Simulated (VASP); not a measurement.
# Al in VASP: single point with PBE

Aim: the single point of Al with PBE.

Everything below comes from runs of VASP 6.6.1. Logs are shortened: lines on timing, memory, paths and dates and some standing lists are left out, and cuts for length are marked.

**1. The cell of the first run**

The cell holds a slab with vacuum, 4 atoms: a = 2.920 Å, b = 2.920 Å, c = 29.583 Å, α = 90.00°, β = 90.00°, γ = 120.00°.

**2. Single point, PBE**

INCAR reads:

```
SYSTEM = Al
PREC = Accurate ; ENCUT = 400
EDIFF = 1E-6 ; ISMEAR = 1
SIGMA = 0.1 ; LREAL = .FALSE.
LASPH = .TRUE. ; NELM = 120
ALGO = Normal ; ISIF = 2
LWAVE = .FALSE. ; LCHARG = .TRUE.
LDIPOL = .TRUE. ; IDIPOL = 3
DIPOL = 0.5 0.5 0.683 ; GGA = PE
LELF = .TRUE. ; LVHAR = .TRUE.
LVACPOTAV = .TRUE. ; NBANDS = 14
GGA_COMPAT = .FALSE. ; NELMDL = -8
```

KPOINTS reads:

```
Automatic mesh
0
G
  15 15 1
  0 0 0
```

POSCAR reads:

```
Al
1.0
    1.4602435473      2.5292160153      0.0000000000
   -2.9204870946      0.0000000000      0.0000000000
    0.0000000000      0.0000000000     29.5828597884
Al
4
Direct
    0.3333333333      0.6666666667      0.5647209264
    0.0000000000      0.0000000000      0.6436355059
    0.6666666667      0.3333333333      0.7214734608
    0.3333333333      0.6666666667      0.8003441651
```

Potentials or basis: VASP PAW PBE potentials, release 64 (Al).

The run is started by

```sh
$ cat potpaw_PBE.64/Al/POTCAR > POTCAR
$ mpirun -np 1 vasp_std > vasp.out
```

OUTCAR:

```text
SYSTEM = Al
   PREC = Accurate
   ENCUT = 400
   EDIFF = 1E-6
   ISMEAR = 1
   LREAL = .FALSE.
   LASPH = .TRUE.
   NELM = 120
   ISIF = 2
   GGA = PE
   NELMDL = -8

 ion  position               nearest neighbor table
   1  0.333  0.667  0.565-   2 2.88   2 2.88   2 2.88
   2  0.000  0.000  0.644-   3 2.85   3 2.85   3 2.85   1 2.88   1 2.88   1 2.88
   3  0.667  0.333  0.721-   2 2.85   2 2.85   2 2.85   4 2.88   4 2.88   4 2.88
   4  0.333  0.667  0.800-   3 2.88   3 2.88   3 2.88

  LATTYP: Found a hexagonal cell.
 ALAT       =     2.9204870946
 C/A-ratio  =    10.1294266438

  Lattice vectors:

 A1 = (   1.4602435473,   2.5292160153,   0.0000000000)
 A2 = (  -2.9204870946,   0.0000000000,   0.0000000000)
 A3 = (   0.0000000000,   0.0000000000,  29.5828597884)

Analysis of symmetry for initial positions (statically):
=====================================================================
 Subroutine PRICEL returns:
 Original cell was already a primitive cell.

 Routine SETGRP: Setting up the symmetry group for a
 hexagonal supercell.

 Subroutine GETGRP returns: Found  6 space group operations
 (whereof  6 operations were pure point group operations)
 out of a pool of 24 trial point group operations.

The static configuration has the point symmetry C_3v.

Analysis of symmetry for dynamics (positions and initial velocities):
=====================================================================
 Subroutine PRICEL returns:
 Original cell was already a primitive cell.

 Routine SETGRP: Setting up the symmetry group for a
 hexagonal supercell.

 Subroutine GETGRP returns: Found  6 space group operations
 (whereof  6 operations were pure point group operations)
 out of a pool of 24 trial point group operations.

The dynamic configuration has the point symmetry C_3v.

 Subroutine INISYM returns: Found  6 space group operations
 (whereof  6 operations are pure point group operations),
 and found     1 'primitive' translations

----------------------------------------------------------------------------------------

                                     Primitive cell

  volume of cell :     218.5151

  direct lattice vectors                    reciprocal lattice vectors
     1.460243547  2.529216015  0.000000000     0.000000000  0.395379435  0.000000000
    -2.920487095  0.000000000  0.000000000    -0.342408635  0.197689718  0.000000000
     0.000000000  0.000000000 29.582859788     0.000000000  0.000000000  0.033803358

  length of vectors
     2.920487095  2.920487095 29.582859788     0.395379435  0.395379435  0.033803358

  position of ions in fractional coordinates (direct lattice)
     0.333333333  0.666666667  0.564720926
     0.000000000  0.000000000  0.643635506
     0.666666667  0.333333333  0.721473461
     0.333333333  0.666666667  0.800344165

  ion indices of the primitive-cell ions
   primitive index   ion index
                 1           1
                 2           2
                 3           3
                 4           4

----------------------------------------------------------------------------------------

 KPOINTS: Automatic mesh

Automatic generation of k-mesh.
 Grid dimensions read from file:
 generate k-points for:   15   15    1

 Generating k-lattice:

  Cartesian coordinates                     Fractional coordinates (reciprocal lattice)
     0.000000000  0.026358629  0.000000000     0.066666667  0.000000000  0.000000000
    -0.022827242  0.013179315  0.000000000     0.000000000  0.066666667  0.000000000
     0.000000000  0.000000000  0.033803358     0.000000000  0.000000000  1.000000000

  Length of vectors
     0.026358629  0.026358629  0.033803358

  Shift w.r.t. Gamma in fractional coordinates (k-lattice)
     0.000000000  0.000000000  0.000000000

 Subroutine IBZKPT returns following result:
 ===========================================

 Found     27 irreducible k-points:

 Following reciprocal coordinates:
            Coordinates               Weight
  0.000000  0.000000  0.000000      1.000000
  0.066667  0.000000  0.000000      6.000000
  0.133333  0.000000  0.000000      6.000000
  0.200000  0.000000  0.000000      6.000000
  0.266667  0.000000  0.000000      6.000000
  0.333333  0.000000  0.000000      6.000000
[... 16 lines left out ...]
  0.333333  0.200000  0.000000     12.000000
  0.400000  0.200000  0.000000      6.000000
 [... further k-points ...]
   k-points           NKPTS =     27   k-points in BZ     NKDIM =     27   number of bands    NBANDS=     14
   number of dos      NEDOS =    301   number of ions     NIONS =      4
   total plane-waves  NPLWV =  78400
   dimension x,y,z NGX =    20 NGY =   20 NGZ =  196
   dimension x,y,z NGXF=    40 NGYF=   40 NGZF=  392
   ions per type =               4
   NGX,Y,Z   is equivalent  to a cutoff of  11.38, 11.38, 11.01 a.u.
   NGXF,Y,Z  is equivalent  to a cutoff of  22.77, 22.77, 22.03 a.u.
 SYSTEM =  Al
   PREC   = accura    normal or accurate (medium, high low for compatibility)
   ISTART =      0    job   : 0-new  1-cont  2-samecut
   ICHARG =      2    charge: 1-file 2-atom 10-const
   ISPIN  =      1    spin polarized calculation?
   LNONCOLLINEAR =      F non collinear calculations
   LSORBIT =      F    spin-orbit coupling
   LASPH  =      T    aspherical Exc in radial PAW
   ENCUT  =  400.0 eV  29.40 Ry    5.42 a.u.   4.76  4.76 48.24*2*pi/ulx,y,z
   NELM   =    120;   NELMIN=  2; NELMDL= -8     # of ELM steps
   EDIFF  = 0.1E-05   stopping-criterion for ELM
   LREAL  =      F    real-space projection
   EDIFFG = 0.1E-04   stopping-criterion for IOM
   NSW    =      0    number of steps for IOM
   IBRION =     -1    ionic relax: 0-MD 1-quasi-New 2-CG
   NFREE  =      0    steps in history (QN), initial steepest desc. (CG)
   ISIF   =      2    stress and relaxation
   ISYM   =      2    0-nonsym 1-usesym 2-fastsym
   POTIM  = 0.5000    time-step for ionic-motion
   TEBEG  =    0.0;   TEEND  =   0.0 temperature during run
   PSTRESS=    0.0 pullay stress
   NELECT =      12.0000    total number of electrons
   NUPDOWN=      -1.0000    fix difference up-down
   EMIN   =  10.00;   EMAX   =-10.00  energy-range for DOS
   EFERMI =   0.00;   METHOD = LEGACY
   ISMEAR =     1;   SIGMA  =   0.10  broadening in eV -4-tet -1-fermi 0-gaus
   EFERMI_NEDOS =   21; number of points for ismear=-14 and -15
   IALGO  =     38    algorithm
   IMIX   =      4    mixing-type and parameters
     AMIX     =   0.40;   BMIX     =  1.00
     AMIX_MAG =   1.60;   BMIX_MAG =  1.00
  volume/ion in A,a.u.               =      54.63       368.65
  Fermi-wavevector in a.u.,A,eV,Ry     =   0.622264  1.175909  5.268348  0.387213
  Thomas-Fermi vector in A             =   1.682059
   LORBIT       =      0    0 simple, 1 ext, 2 COOP (PROOUT), +10 PAW based schemes
   GGA     = PE    functional components
   LHFCALC =     F    Hartree Fock is set to
   AEXX    =    0.0000 exact exchange contribution
   IVDW    =     0    specifies the selected vdW correction
   LEPSILON=     F    determine dielectric tensor
   LRPA    =     F    only Hartree local field effects (RPA)
 non-spin polarized calculation
 Methfessel and Paxton  Order N= 1 SIGMA  =   0.10
  energy-cutoff  :      400.00
  volume of cell :      218.52
 maximum number of plane-waves:      4009
 NGX is ok and might be reduce to    20

 dipolmoment           0.000000      0.000000     -0.000098 electrons x Angstroem

 number of electron      12.0000000 magnetization

 dipolmoment           0.000000      0.000000      0.000020 electrons x Angstroem

 Free energy of the ion-electron system (eV)
  ---------------------------------------------------
  ext. energy  EPLUGINS =         0.00000000
  ---------------------------------------------------
  free energy    TOTEN  =       -14.14979640 eV

  energy without entropy =      -14.14706965  energy(sigma->0) =      -14.14888748

 E-fermi :  -0.3056     XC(G=0):  -3.7966

 val. band max:       -0.3195235746   @ k =   0.4667   0.0667   0.0000
 cond. band min:      -0.3022524730   @ k =   0.4000   0.2000   0.0000
 fundamental gap:      0.0172711016
 Fermi energy:        -0.3055876448

 k-point     1 :       0.0000    0.0000    0.0000
  band No.  band energies     occupation
      1     -10.8564      2.00000
      2      -9.7662      2.00000
      3      -8.1477      2.00000
      4      -5.8923      2.00000
      5      -3.4639      2.00000
      6      -0.5586      2.00202
      7       1.9498      0.00000
      8       3.2639      0.00000
      9       3.6406      0.00000
     10       4.2111      0.00000
     11       4.3634      0.00000
     12       5.6180      0.00000
     13       5.6876      0.00000
     14       7.4533      0.00000

 k-point     2 :       0.0667    0.0000    0.0000
  band No.  band energies     occupation
      1     -10.7538      2.00000
      2      -9.6641      2.00000
      3      -8.0464      2.00000
      4      -5.7910      2.00000
      5      -3.3675      2.00000
      6      -0.4624      2.04904
      7       2.0458      0.00000
      8       3.3650      0.00000
      9       3.7438      0.00000
     10       4.3117      0.00000
     11       4.4650      0.00000
     12       5.7169      0.00000
     13       5.7824      0.00000
     14       7.5229      0.00000
[... 343 lines left out ...]
      1      -5.9109      2.00000
      2      -4.8525      2.00000
      3      -3.3086      2.00000
      4      -2.9814      2.00000
      5      -1.9475      2.00000
      6      -1.0073      2.00000
      7      -0.3255      1.32953
      8      -0.0621     -0.00308
      9       0.9947     -0.00000
     10       1.3795     -0.00000
     11       2.0158      0.00000
     12       2.7031      0.00000
     13       4.0887      0.00000
     14       4.3356      0.00000

 k-point    24 :       0.4000    0.2000    0.0000
  band No.  band energies     occupation
      1      -4.5424      2.00000
      2      -4.5186      2.00000
      3      -3.5163      2.00000
      4      -3.4826      2.00000
      5      -2.1289      2.00000
      6      -1.6173      2.00000
      7      -0.3023      0.94358
      8       0.0820     -0.00000
      9       0.6619     -0.00000
     10       1.1622     -0.00000
     11       2.3856      0.00000
     12       2.6563      0.00000
     13       2.8892      0.00000
     14       4.6181      0.00000

 [... further k-points ...]

------------------------ aborting loop because EDIFF is reached ----------------------------------------

  FORCE on cell =-STRESS in cart. coord.  units (eV):
  Direction    XX          YY          ZZ          XY          YZ          ZX
  --------------------------------------------------------------------------------------
  -------------------------------------------------------------------------------------
  Total       -2.3462970     -2.3462970     -0.6345040      0.0000000      0.0000000      0.0000000
  in kB      -17.2033171    -17.2033171     -4.6522558      0.0000000      0.0000000      0.0000000
  external PRESSURE =     -13.0196300 kB  Pullay stress =       0.0000000 kB

 VOLUME and BASIS-vectors are now :
 -----------------------------------------------------------------------------
  energy-cutoff  :      400.00
  volume of cell :      218.52
      direct lattice vectors                 reciprocal lattice vectors
     1.460243547  2.529216015  0.000000000     0.000000000  0.395379435  0.000000000
    -2.920487095  0.000000000  0.000000000    -0.342408635  0.197689718  0.000000000
     0.000000000  0.000000000 29.582859788     0.000000000  0.000000000  0.033803358

 POSITION                                       TOTAL-FORCE (eV/Angst)
 -----------------------------------------------------------------------------------
     -1.46024      0.84307     16.70606         0.000000      0.000000      0.090093
      0.00000      0.00000     19.04058         0.000000     -0.000000      0.001883
      0.00000      1.68614     21.34325        -0.000000     -0.000000     -0.005248
     -1.46024      0.84307     23.67647         0.000000      0.000000     -0.086728
 -----------------------------------------------------------------------------------
    total drift:                               -0.000000     -0.000000      0.000008

  FREE ENERGIE OF THE ION-ELECTRON SYSTEM (eV)
  ---------------------------------------------------
  free  energy   TOTEN  =       -14.1497964005 eV

  energy  without entropy=      -14.1470696496  energy(sigma->0) =      -14.14888748

 vacuum level on the upper side and lower side of the slab         3.687         3.687
```

It took 2.3 min on 1 thread of Intel Xeon (Emerald Rapids), shared host; peak memory 0.27 GiB.

What came out:

* Free energy: -14.1498 eV
* Largest force: 0.090 eV/Å
* Band gap on the k mesh: zero (bands 6 and 7 overlap by 1.92 eV)

Forces on the atoms (eV/Å):
```
Al   0.000  0.000  0.090
Al   0.000  0.000  0.002
Al   0.000  0.000 -0.005
Al   0.000  0.000 -0.087
```

Levels at points of the mesh, in eV from the Fermi level:
| k point | band 4 | band 5 | band 6 | band 7 | band 8 | band 9 |
| --- | --- | --- | --- | --- | --- | --- |
| (0.00, 0.00, 0.00) | -5.59 | -3.16 | -0.25 | 2.26 | 3.57 | 3.95 |
